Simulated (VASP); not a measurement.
# In2SeS (an interface model) in VASP: single point with LDA

Aim: the single point of In2SeS (an interface model) with LDA.

Everything below comes from runs of VASP 6.6.1. Logs are shortened: lines on timing, memory, paths and dates and some standing lists are left out, and cuts for length are marked.

**1. The cell of the first run**

The cell holds layers of an interface, 8 atoms: a = 3.878 Å, b = 3.878 Å, c = 28.560 Å, α = 90.00°, β = 90.00°, γ = 120.00°.

**2. Single point, LDA**

File INCAR:

```
SYSTEM = In2SeS
ALGO = Normal
DIPOL = 0.5 0.5 0.501
EDIFF = 1E-6
ENCUT = 400
GGA_COMPAT = .FALSE.
IDIPOL = 3
ISIF = 2
ISMEAR = 0
LASPH = .TRUE.
LCHARG = .FALSE.
LDIPOL = .TRUE.
LREAL = .FALSE.
LWAVE = .FALSE.
NBANDS = 48
NELM = 120
NELMDL = -8
PREC = Accurate
SIGMA = 0.04
```

File KPOINTS:

```
k-points
0
G
  12 12 1
  0 0 0
```

File POSCAR:

```
In2SeS
1.0
    3.8780950900      0.0000000000      0.0000000000
   -1.9390475450      3.3585288662      0.0000000000
    0.0000000000      0.0000000000     28.5600000000
Se In S
2 4 2
Direct
    0.6666666667      0.3333333333      0.2654720887
    0.6666666667      0.3333333333      0.4535167369
    0.3333333333      0.6666666667      0.3115886137
    0.3333333333      0.6666666667      0.4073364248
    0.6666666667      0.3333333333      0.5952449193
    0.6666666667      0.3333333333      0.6914699746
    0.3333333333      0.6666666667      0.5552629012
    0.3333333333      0.6666666667      0.7313128226
```

Potentials or basis: VASP PAW LDA potentials, release 64 (Se, In_d, S).

The run is started by

```console
cat potpaw_LDA.64/Se/POTCAR potpaw_LDA.64/In_d/POTCAR potpaw_LDA.64/S/POTCAR > POTCAR
mpirun -np 1 vasp_std > vasp.out
```

OUTCAR:

```text
SYSTEM = In2SeS
   EDIFF = 1E-6
   ENCUT = 400
   ISIF = 2
   ISMEAR = 0
   LASPH = .TRUE.
   LREAL = .FALSE.
   NELM = 120
   NELMDL = -8
   PREC = Accurate

 ion  position               nearest neighbor table
   1  0.667  0.333  0.265-   3 2.60   3 2.60   3 2.60
   2  0.667  0.333  0.454-   4 2.60   4 2.60   4 2.60
   3  0.333  0.667  0.312-   1 2.60   1 2.60   1 2.60   4 2.73
   4  0.333  0.667  0.407-   2 2.60   2 2.60   2 2.60   3 2.73
   5  0.667  0.333  0.595-   7 2.51   7 2.51   7 2.51   6 2.75
   6  0.667  0.333  0.691-   8 2.51   8 2.51   8 2.51   5 2.75
   7  0.333  0.667  0.555-   5 2.51   5 2.51   5 2.51
   8  0.333  0.667  0.731-   6 2.51   6 2.51   6 2.51

  LATTYP: Found a hexagonal cell.
 ALAT       =     3.8780950900
 C/A-ratio  =     7.3644403598

  Lattice vectors:

 A1 = (   3.8780950900,   0.0000000000,   0.0000000000)
 A2 = (  -1.9390475450,   3.3585288662,   0.0000000000)
 A3 = (   0.0000000000,   0.0000000000,  28.5600000000)

Analysis of symmetry for initial positions (statically):
=====================================================================
 Subroutine PRICEL returns:
 Original cell was already a primitive cell.

 Routine SETGRP: Setting up the symmetry group for a
 hexagonal supercell.

 Subroutine GETGRP returns: Found  6 space group operations
 (whereof  6 operations were pure point group operations)
 out of a pool of 24 trial point group operations.

The static configuration has the point symmetry C_3v.

Analysis of symmetry for dynamics (positions and initial velocities):
=====================================================================
 Subroutine PRICEL returns:
 Original cell was already a primitive cell.

 Routine SETGRP: Setting up the symmetry group for a
 hexagonal supercell.

 Subroutine GETGRP returns: Found  6 space group operations
 (whereof  6 operations were pure point group operations)
 out of a pool of 24 trial point group operations.

The dynamic configuration has the point symmetry C_3v.

 Subroutine INISYM returns: Found  6 space group operations
 (whereof  6 operations are pure point group operations),
 and found     1 'primitive' translations

----------------------------------------------------------------------------------------

                                     Primitive cell

  volume of cell :     371.9853

  direct lattice vectors                    reciprocal lattice vectors
     3.878095090  0.000000000  0.000000000     0.257858556  0.148874707  0.000000000
[... 107 lines left out ...]
   ISMEAR =     0;   SIGMA  =   0.04  broadening in eV -4-tet -1-fermi 0-gaus
   EFERMI_NEDOS =   21; number of points for ismear=-14 and -15
   IALGO  =     38    algorithm
   IMIX   =      4    mixing-type and parameters
     AMIX     =   0.40;   BMIX     =  1.00
     AMIX_MAG =   1.60;   BMIX_MAG =  1.00
  volume/ion in A,a.u.               =      46.50       313.79
  Fermi-wavevector in a.u.,A,eV,Ry     =   0.964208  1.822089 12.649299  0.929697
  Thomas-Fermi vector in A             =   2.093820
   LORBIT       =      0    0 simple, 1 ext, 2 COOP (PROOUT), +10 PAW based schemes
   GGA     = CA    functional components
   LHFCALC =     F    Hartree Fock is set to
   AEXX    =    0.0000 exact exchange contribution
   IVDW    =     0    specifies the selected vdW correction
   LEPSILON=     F    determine dielectric tensor
   LRPA    =     F    only Hartree local field effects (RPA)
 non-spin polarized calculation
 Gauss-broadening in eV      SIGMA  =   0.04
  energy-cutoff  :      400.00
  volume of cell :      371.99
 maximum number of plane-waves:      6801
 NGX is ok and might be reduce to    28
   NGX = 13   NGY = 13   NGZ = 93

 dipolmoment           0.000000      0.000000     -0.000770 electrons x Angstroem

 number of electron      76.0000005 magnetization

 dipolmoment           0.000000      0.000000      0.005084 electrons x Angstroem

 Free energy of the ion-electron system (eV)
  ---------------------------------------------------
  ext. energy  EPLUGINS =         0.00000000
  ---------------------------------------------------
  free energy    TOTEN  =       -34.38264028 eV

  energy without entropy =      -34.38264028  energy(sigma->0) =      -34.38264028

 E-fermi :  -0.0370     XC(G=0):  -5.7962

 val. band max:       -0.2194757200   @ k =   0.0833   0.0000   0.0000
 cond. band min:       0.9721782189   @ k =   0.0000   0.0000   0.0000
 fundamental gap:      1.1916539390
 Fermi energy:        -0.0369899486

 k-point     1 :       0.0000    0.0000    0.0000
  band No.  band energies     occupation
      1     -14.6704      2.00000
      2     -14.4384      2.00000
      3     -14.4384      2.00000
      4     -14.4351      2.00000
      5     -14.3481      2.00000
      6     -14.3481      2.00000
[... 958 lines left out ...]
     47       5.8581      0.00000
     48       6.4639      0.00000

------------------------ aborting loop because EDIFF is reached ----------------------------------------

 vacuum level on the upper side and lower side of the slab       (xc-potential included)        -0.114        -0.170

  FORCE on cell =-STRESS in cart. coord.  units (eV):
  Direction    XX          YY          ZZ          XY          YZ          ZX
  --------------------------------------------------------------------------------------
  -------------------------------------------------------------------------------------
  Total        0.2742391      0.2742391      0.1150320      0.0000000      0.0000000      0.0000000
  in kB        1.1811750      1.1811750      0.4954542      0.0000000      0.0000000      0.0000000
  external PRESSURE =       0.9526014 kB  Pullay stress =       0.0000000 kB

 VOLUME and BASIS-vectors are now :
 -----------------------------------------------------------------------------
  energy-cutoff  :      400.00
  volume of cell :      371.99
      direct lattice vectors                 reciprocal lattice vectors
     3.878095090  0.000000000  0.000000000     0.257858556  0.148874707  0.000000000
    -1.939047545  3.358528866  0.000000000     0.000000000  0.297749413  0.000000000
     0.000000000  0.000000000 28.560000000     0.000000000  0.000000000  0.035014006

 POSITION                                       TOTAL-FORCE (eV/Angst)
 -----------------------------------------------------------------------------------
      1.93905      1.11951      7.58188         0.000000     -0.000000     -0.032739
      1.93905      1.11951     12.95244         0.000000     -0.000000      0.029112
     -0.00000      2.23902      8.89897         0.000000     -0.000000      0.014041
     -0.00000      2.23902     11.63353        -0.000000     -0.000000     -0.013616
      1.93905      1.11951     17.00019        -0.000000      0.000000     -0.001629
      1.93905      1.11951     19.74838        -0.000000      0.000000      0.001480
     -0.00000      2.23902     15.85831        -0.000000     -0.000000     -0.008330
     -0.00000      2.23902     20.88629        -0.000000     -0.000000      0.011682
 -----------------------------------------------------------------------------------
    total drift:                               -0.000001      0.000000      0.000263

  FREE ENERGIE OF THE ION-ELECTRON SYSTEM (eV)
  ---------------------------------------------------
  free  energy   TOTEN  =       -34.3826402755 eV

  energy  without entropy=      -34.3826402755  energy(sigma->0) =      -34.38264028

 vacuum level on the upper side and lower side of the slab         5.721         5.667
```

OSZICAR:

```text
N       E                     dE             d eps       ncg     rms          rms(c)
DAV:   1     0.679857784159E+03    0.67986E+03   -0.29515E+04  1952   0.129E+03
DAV:   2     0.585704674393E+02   -0.62129E+03   -0.60332E+03  1992   0.356E+02
DAV:   3    -0.307339172362E+02   -0.89304E+02   -0.87543E+02  2304   0.170E+02
[... 21 lines left out ...]
DAV:  25    -0.343826360133E+02   -0.66138E-05   -0.18620E-07  1312   0.219E-03    0.889E-04
DAV:  26    -0.343826375070E+02   -0.14937E-05   -0.40630E-08  1264   0.133E-03    0.103E-03
DAV:  27    -0.343826387524E+02   -0.12454E-05   -0.25757E-08  1168   0.154E-03    0.105E-03
DAV:  28    -0.343826398924E+02   -0.11400E-05   -0.24625E-08  1192   0.990E-04    0.380E-04
DAV:  29    -0.343826402755E+02   -0.38306E-06   -0.83729E-09  1104   0.536E-04
   1 F= -.34382640E+02 E0= -.34382640E+02  d E =-.158420E-11
```

It took 9.2 min on 1 thread of Oxide Virtual Turin-like, shared host; peak memory 0.38 GiB.

What came out:

| Quantity | Value |
| --- | --- |
| Free energy | -34.3826 eV |
| Largest force | 0.033 eV/Å |
| Band gap on the k mesh | 1.19 eV (least direct gap 1.26 eV) |

Forces on the atoms (eV/Å):
```
Se   0.000  0.000 -0.033
Se   0.000  0.000  0.029
In   0.000  0.000  0.014
In   0.000  0.000 -0.014
In   0.000  0.000 -0.002
In   0.000  0.000  0.001
S    0.000  0.000 -0.008
S    0.000  0.000  0.012
```

Levels at points of the mesh, in eV from the valence-band top:
```tsv
k point	band 35	band 36	band 37	band 38	band 39	band 40	band 41	band 42
(0.00, 0.00, 0.00)	-0.43	-0.35	-0.35	-0.07	1.19	2.02	2.58	2.99
(0.50, 0.00, 0.00)	-1.63	-1.48	-1.43	-1.11	1.77	2.00	2.22	2.46
```

Caveat: spin-orbit coupling is left out, which moves the levels of the heavy elements.
